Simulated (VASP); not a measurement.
# Sr2NbBiO6 (Pn-3) in VASP: further runs, part 2 of 2

VASP 6.6.1.

## (3) Electric field gradients, r2SCAN+D3(BJ)

POSCAR

```
Sr2NbBiO6
1.0
    8.5173262700      0.0000000000      0.0000000000
    0.0000000000      8.5173262700      0.0000000000
    0.0000000000      0.0000000000      8.5173262700
Sr Nb Bi O
8 4 4 24
Direct
    0.5000000000      0.5000000000      0.5000000000
    0.0000000000      0.0000000000      0.0000000000
    0.0000000000      0.0000000000      0.5000000000
    0.0000000000      0.5000000000      0.0000000000
    0.5000000000      0.0000000000      0.0000000000
    0.5000000000      0.5000000000      0.0000000000
    0.5000000000      0.0000000000      0.5000000000
    0.0000000000      0.5000000000      0.5000000000
    0.2500000000      0.2500000000      0.2500000000
    0.2500000000      0.7500000000      0.7500000000
    0.7500000000      0.2500000000      0.7500000000
    0.7500000000      0.7500000000      0.2500000000
    0.7500000000      0.7500000000      0.7500000000
    0.7500000000      0.2500000000      0.2500000000
    0.2500000000      0.7500000000      0.2500000000
    0.2500000000      0.2500000000      0.7500000000
    0.2130121500      0.2968979100      0.4805308400
    0.2130121500      0.7031020900      0.5194691600
    0.7869878500      0.2968979100      0.5194691600
    0.7869878500      0.7031020900      0.4805308400
    0.2968979100      0.4805308400      0.2130121500
    0.7031020900      0.5194691600      0.2130121500
    0.2968979100      0.5194691600      0.7869878500
    0.7031020900      0.4805308400      0.7869878500
    0.4805308400      0.2130121500      0.2968979100
    0.5194691600      0.2130121500      0.7031020900
    0.5194691600      0.7869878500      0.2968979100
    0.4805308400      0.7869878500      0.7031020900
    0.2869878500      0.2031020900      0.0194691600
    0.2869878500      0.7968979100      0.9805308400
    0.7130121500      0.2031020900      0.9805308400
    0.7130121500      0.7968979100      0.0194691600
    0.2031020900      0.0194691600      0.2869878500
    0.7968979100      0.9805308400      0.2869878500
    0.2031020900      0.9805308400      0.7130121500
    0.7968979100      0.0194691600      0.7130121500
    0.0194691600      0.2869878500      0.2031020900
    0.9805308400      0.2869878500      0.7968979100
    0.9805308400      0.7130121500      0.2031020900
    0.0194691600      0.7130121500      0.7968979100
```

INCAR.step1

```
SYSTEM = Sr2NbBiO6
PREC = Accurate
ENCUT = 520
ISMEAR = -1
SIGMA = 0.02
LREAL = Auto
LASPH = .True.
NELM = 80
NBANDS = 194
GGA = PE
ALGO = Normal
EDIFF = 1E-4
LWAVE = .True.
LCHARG = .False.
LUSENCCL = .False.
```

INCAR.step2

```
SYSTEM = Sr2NbBiO6
PREC = Accurate
ENCUT = 520
EDIFF = 1E-8
ISMEAR = -1
SIGMA = 0.02
LREAL = Auto
LASPH = .True.
NELM = 80
ALGO = Normal
ISIF = 2
LWAVE = .False.
LCHARG = .False.
METAGGA = R2SCAN
LMIXTAU = .True.
IVDW = 12
VDW_S6 = 1.0
VDW_S8 = 0.78981345
VDW_A1 = 0.49484001
VDW_A2 = 5.73083694
LEFG = .True.
NBANDS = 194
ISTART = 1
LUSENCCL = .False.
```

KPOINTS

```
regular mesh
0
Gamma
  3 3 3
  0 0 0
```

Potentials or basis: VASP PAW PBE potentials, release 64 (Sr_sv, Nb_sv, Bi_d, O).

On the command line:

```sh
$ cat potpaw_PBE.64/Sr_sv/POTCAR potpaw_PBE.64/Nb_sv/POTCAR potpaw_PBE.64/Bi_d/POTCAR potpaw_PBE.64/O/POTCAR > POTCAR
$ cp INCAR.step1 INCAR
$ mpirun -np 1 vasp_std > vasp.out
$ cp INCAR.step2 INCAR
$ mpirun -np 1 vasp_std > vasp.out
```

OUTCAR:

```text
SYSTEM = Sr2NbBiO6
   PREC = Accurate
   ENCUT = 520
   EDIFF = 1E-8
   ISMEAR = -1
   LREAL = Auto
   LASPH = .True.
   NELM = 80
   ISIF = 2
   METAGGA = R2SCAN
   IVDW = 12
   ISTART = 1
 IVDW          = 12

 ion  position               nearest neighbor table
   1  0.500  0.500  0.500-  17 3.00  18 3.00  19 3.00  20 3.00  21 3.00  22 3.00  23 3.00  24 3.00
                            25 3.00  26 3.00  27 3.00  28 3.00  13 3.69  14 3.69  15 3.69  16 3.69
   2  0.000  0.000  0.000-  29 3.00  30 3.00  31 3.00  32 3.00  33 3.00  34 3.00  35 3.00  36 3.00
                            37 3.00  38 3.00  39 3.00  40 3.00  13 3.69  14 3.69  15 3.69  16 3.69
   3  0.000  0.000  0.500-  33 2.51  34 2.51  35 2.51  36 2.51  17 3.12  18 3.12  19 3.12  20 3.12
                            37 3.52  38 3.52  39 3.52  40 3.52  13 3.69  14 3.69  15 3.69  16 3.69
   4  0.000  0.500  0.000-  37 2.51  38 2.51  39 2.51  40 2.51  21 3.12  22 3.12  23 3.12  24 3.12
                            29 3.52  30 3.52  31 3.52  32 3.52  13 3.69  14 3.69  15 3.69  16 3.69
   5  0.500  0.000  0.000-  29 2.51  30 2.51  31 2.51  32 2.51  25 3.12  26 3.12  27 3.12  28 3.12
                            33 3.52  34 3.52  35 3.52  36 3.52  13 3.69  14 3.69  15 3.69  16 3.69
   6  0.500  0.500  0.000-  21 2.51  22 2.51  23 2.51  24 2.51  29 3.12  30 3.12  31 3.12  32 3.12
                            25 3.52  26 3.52  27 3.52  28 3.52  13 3.69  14 3.69  15 3.69  16 3.69
   7  0.500  0.000  0.500-  25 2.51  26 2.51  27 2.51  28 2.51  33 3.12  34 3.12  35 3.12  36 3.12
                            17 3.52  18 3.52  19 3.52  20 3.52  13 3.69  14 3.69  15 3.69  16 3.69
   8  0.000  0.500  0.500-  17 2.51  18 2.51  19 2.51  20 2.51  37 3.12  38 3.12  39 3.12  40 3.12
                            21 3.52  22 3.52  23 3.52  24 3.52  13 3.69  14 3.69  15 3.69  16 3.69
   9  0.250  0.250  0.250-  17 2.03  21 2.03  25 2.03  29 2.03  33 2.03  37 2.03   7 3.69   8 3.69
[... 37 lines left out ...]
  39  0.981  0.713  0.203-  12 2.03  15 2.35   4 2.51   2 3.00   8 3.12   3 3.52
  40  0.019  0.713  0.797-  10 2.03  13 2.35   4 2.51   2 3.00   8 3.12   3 3.52

  LATTYP: Found a simple cubic cell.
 ALAT       =     8.5173262700

  Lattice vectors:

 A1 = (   8.5173262700,   0.0000000000,   0.0000000000)
 A2 = (   0.0000000000,   8.5173262700,   0.0000000000)
 A3 = (   0.0000000000,   0.0000000000,   8.5173262700)

Analysis of symmetry for initial positions (statically):
=====================================================================
 Subroutine PRICEL returns:
 Original cell was already a primitive cell.

 Routine SETGRP: Setting up the symmetry group for a
 simple cubic supercell.

 Subroutine GETGRP returns: Found 24 space group operations
 (whereof 12 operations were pure point group operations)
 out of a pool of 48 trial point group operations.

The static configuration has the point symmetry T   .
 The point group associated with its full space group is T_h .

Analysis of symmetry for dynamics (positions and initial velocities):
=====================================================================
 Subroutine PRICEL returns:
 Original cell was already a primitive cell.

 Routine SETGRP: Setting up the symmetry group for a
 simple cubic supercell.

 Subroutine GETGRP returns: Found 24 space group operations
 (whereof 12 operations were pure point group operations)
 out of a pool of 48 trial point group operations.

The dynamic configuration has the point symmetry T   .
 The point group associated with its full space group is T_h .

[... 195 lines left out ...]
  ext. energy  EPLUGINS =         0.00000000
  ---------------------------------------------------
  free energy    TOTEN  =      -704.26184146 eV

  energy without entropy =     -704.26184146  energy(sigma->0) =     -704.26184146

 E-fermi :   4.6489     XC(G=0): -10.9208

 val. band max:        4.0761448359   @ k =   0.3333   0.3333   0.3333
 cond. band min:       6.8380857398   @ k =   0.3333   0.3333   0.3333
 fundamental gap:      2.7619409039
 Fermi energy:         4.6489442697

 k-point     1 :       0.0000    0.0000    0.0000
  band No.  band energies     occupation
      1     -53.3130      2.00000
      2     -53.3130      2.00000
      3     -53.3130      2.00000
      4     -53.3130      2.00000
      5     -31.7023      2.00000
      6     -31.7019      2.00000
[... 721 lines left out ...]
    179       7.3182      0.00000
    180       7.3531      0.00000
 [bands above 180 left out]

------------------------ aborting loop because EDIFF is reached ----------------------------------------

 Edisp (eV)   -4.42815

 E8    (eV) :    -1.5741

  FORCE on cell =-STRESS in cart. coord.  units (eV):
  Direction    XX          YY          ZZ          XY          YZ          ZX
  --------------------------------------------------------------------------------------
  -------------------------------------------------------------------------------------
  Total     -24.39402   -24.39402   -24.39402     0.00000     0.00000     0.00000
  in kB     -63.25344   -63.25344   -63.25344     0.00000     0.00000     0.00000
  external pressure =      -63.25 kB  Pullay stress =        0.00 kB

 VOLUME and BASIS-vectors are now :
 -----------------------------------------------------------------------------
  energy-cutoff  :      520.00
  volume of cell :      617.89
      direct lattice vectors                 reciprocal lattice vectors
     8.517326270  0.000000000  0.000000000     0.117407737  0.000000000  0.000000000
     0.000000000  8.517326270  0.000000000     0.000000000  0.117407737  0.000000000
     0.000000000  0.000000000  8.517326270     0.000000000  0.000000000  0.117407737

 POSITION                                       TOTAL-FORCE (eV/Angst)
 -----------------------------------------------------------------------------------
      4.25866      4.25866      4.25866         0.000000     -0.000000      0.000000
      0.00000      0.00000      0.00000         0.000000     -0.000000      0.000000
      0.00000      0.00000      4.25866        -0.000000     -0.000000      0.000000
      0.00000      4.25866      0.00000        -0.000000     -0.000000      0.000000
      4.25866      0.00000      0.00000         0.000000     -0.000000      0.000000
      4.25866      4.25866      0.00000         0.000000     -0.000000      0.000000
[... 32 lines left out ...]
      8.35150      6.07296      1.72989        -0.510957      0.089377      0.176453
      0.16583      6.07296      6.78744         0.510957      0.089377     -0.176453
 -----------------------------------------------------------------------------------
    total drift:                               -0.000000      0.000000      0.000000

  FREE ENERGIE OF THE ION-ELECTRON SYSTEM (eV)
  ---------------------------------------------------
  free  energy   TOTEN  =      -708.6899872875 eV

  energy  without entropy=     -708.6899872875  energy(sigma->0) =     -708.68998729

 Electric field gradients (V/A^2)
---------------------------------------------------------------------
 ion       V_xx      V_yy      V_zz      V_xy      V_xz      V_yz
---------------------------------------------------------------------
   1      -0.000     0.000     0.000    -0.000     0.000    -0.000
   2      -0.000    -0.000     0.000    -0.000    -0.000    -0.000
   3     -68.148   143.830   -75.682     0.000     0.000    -0.000
   4     143.830   -75.682   -68.148    -0.000     0.000     0.000
   5     -75.682   -68.148   143.830    -0.000     0.000    -0.000
   6     -68.148   143.830   -75.682     0.000     0.000    -0.000
[... 32 lines left out ...]
  39      25.002   -12.683   -12.319     4.706     6.339    -9.518
  40      25.002   -12.683   -12.319    -4.706     6.339     9.518
---------------------------------------------------------------------

 Electric field gradients after diagonalization (V/A^2)
 (convention: |V_zz| > |V_xx| > |V_yy|)
----------------------------------------------------------------------
 ion       V_xx      V_yy      V_zz     asymmetry (V_yy - V_xx)/ V_zz
----------------------------------------------------------------------
   1      -0.000     0.000     0.000       0.232
   2      -0.000    -0.000     0.000       0.179
   3     -75.682   -68.148   143.830       0.052
   4     -75.682   -68.148   143.830       0.052
   5     -75.682   -68.148   143.830       0.052
   6     -75.682   -68.148   143.830       0.052
[... 32 lines left out ...]
  39     -23.282    -3.029    26.311       0.770
  40     -23.282    -3.029    26.311       0.770
----------------------------------------------------------------------

           NMR quadrupolar parameters

 Cq : quadrupolar parameter    Cq=e*Q*V_zz/h
 eta: asymmetry parameters     (V_yy - V_xx)/ V_zz
 Q  : nuclear electric quadrupole moment in mb (millibarn)
----------------------------------------------------------------------
 ion       Cq(MHz)       eta       Q (mb)
----------------------------------------------------------------------
   1       0.000       0.232       1.000
   2       0.000       0.179       1.000
   3       0.348       0.052       1.000
   4       0.348       0.052       1.000
   5       0.348       0.052       1.000
   6       0.348       0.052       1.000
[... 32 lines left out ...]
  39       0.064       0.770       1.000
  40       0.064       0.770       1.000
----------------------------------------------------------------------
```

It took 7.6 min on 1 × NVIDIA H100 80GB with 1 thread of AMD EPYC 7R13 (Zen 3), shared host; peak memory 1.8 GiB.

What came out:

```
Free energy                             : -708.6900 eV
Pressure                                : -6.3 GPa
Largest force                           : 0.548 eV/Å
Band gap on the k mesh                  : 2.76 eV
Largest electric field gradient by atom : Sr -0.0, +143.8 (each value once); Nb -7.3; Bi -8.7; O +26.3 V/Å²
Dispersion energy per atom              : -0.111 eV
```

Forces on the atoms (eV/Å):
```
Sr   0.000  0.000  0.000
Sr   0.000  0.000  0.000
Sr   0.000  0.000  0.000
Sr   0.000  0.000  0.000
Sr   0.000  0.000  0.000
Sr   0.000  0.000  0.000
Sr   0.000  0.000  0.000
Sr   0.000  0.000  0.000
Nb   0.000  0.000  0.000
Nb   0.000  0.000  0.000
Nb   0.000  0.000  0.000
Nb   0.000  0.000  0.000
Bi   0.000  0.000  0.000
Bi   0.000  0.000  0.000
Bi   0.000  0.000  0.000
Bi   0.000  0.000  0.000
O    0.089 -0.176 -0.511
O    0.089  0.176  0.511
O   -0.089 -0.176  0.511
O   -0.089  0.176 -0.511
O   -0.176 -0.511  0.089
O    0.176  0.511  0.089
O   -0.176  0.511 -0.089
O    0.176 -0.511 -0.089
O   -0.511  0.089 -0.176
O    0.511  0.089  0.176
O    0.511 -0.089 -0.176
O   -0.511 -0.089  0.176
O   -0.089  0.176  0.511
O   -0.089 -0.176 -0.511
O    0.089  0.176 -0.511
O    0.089 -0.176  0.511
O    0.176  0.511 -0.089
O   -0.176 -0.511 -0.089
O    0.176 -0.511  0.089
O   -0.176  0.511  0.089
O    0.511 -0.089  0.176
O   -0.511 -0.089 -0.176
O   -0.511  0.089  0.176
O    0.511  0.089 -0.176
```

Electric field gradients, principal values (V/Å²):
| atom | least | middle | greatest (by size) |
| --- | --- | --- | --- |
| 1 Sr | 0.000 | 0.000 | 0.000 |
| 2 Sr | 0.000 | 0.000 | 0.000 |
| 3 Sr | -68.148 | -75.682 | 143.830 |
| 4 Sr | -68.148 | -75.682 | 143.830 |
| 5 Sr | -68.148 | -75.682 | 143.830 |
| 6 Sr | -68.148 | -75.682 | 143.830 |
| 7 Sr | -68.148 | -75.682 | 143.830 |
| 8 Sr | -68.148 | -75.682 | 143.830 |
| 9 Nb | 3.641 | 3.641 | -7.283 |
| 10 Nb | 3.641 | 3.641 | -7.283 |
| 11 Nb | 3.641 | 3.641 | -7.283 |
| 12 Nb | 3.641 | 3.641 | -7.283 |
| 13 Bi | 4.342 | 4.342 | -8.684 |
| 14 Bi | 4.342 | 4.342 | -8.684 |
| 15 Bi | 4.342 | 4.342 | -8.684 |
| 16 Bi | 4.342 | 4.342 | -8.684 |
| 17 O | -3.029 | -23.282 | 26.311 |
| 18 O | -3.029 | -23.282 | 26.311 |
| 19 O | -3.029 | -23.282 | 26.311 |
| 20 O | -3.029 | -23.282 | 26.311 |
| 21 O | -3.029 | -23.282 | 26.311 |
| 22 O | -3.029 | -23.282 | 26.311 |
| 23 O | -3.029 | -23.282 | 26.311 |
| 24 O | -3.029 | -23.282 | 26.311 |
| 25 O | -3.029 | -23.282 | 26.311 |
| 26 O | -3.029 | -23.282 | 26.311 |
| 27 O | -3.029 | -23.282 | 26.311 |
| 28 O | -3.029 | -23.282 | 26.311 |
| 29 O | -3.029 | -23.282 | 26.311 |
| 30 O | -3.029 | -23.282 | 26.311 |
| 31 O | -3.029 | -23.282 | 26.311 |
| 32 O | -3.029 | -23.282 | 26.311 |
| 33 O | -3.029 | -23.282 | 26.311 |
| 34 O | -3.029 | -23.282 | 26.311 |
| 35 O | -3.029 | -23.282 | 26.311 |
| 36 O | -3.029 | -23.282 | 26.311 |
| 37 O | -3.029 | -23.282 | 26.311 |
| 38 O | -3.029 | -23.282 | 26.311 |
| 39 O | -3.029 | -23.282 | 26.311 |
| 40 O | -3.029 | -23.282 | 26.311 |

Caveat: three body term missing; the cell stands under tension; without QUAD_EFG the Cq values of the log hold for a quadrupole moment of 1 mb, not for the nuclei; the PAW data sets were made with another functional, which shifts forces and pressure a little; spin-orbit coupling is left out, which moves the levels of the heavy elements; an odd mesh through Γ misses points on the zone boundary, where band edges can lie.
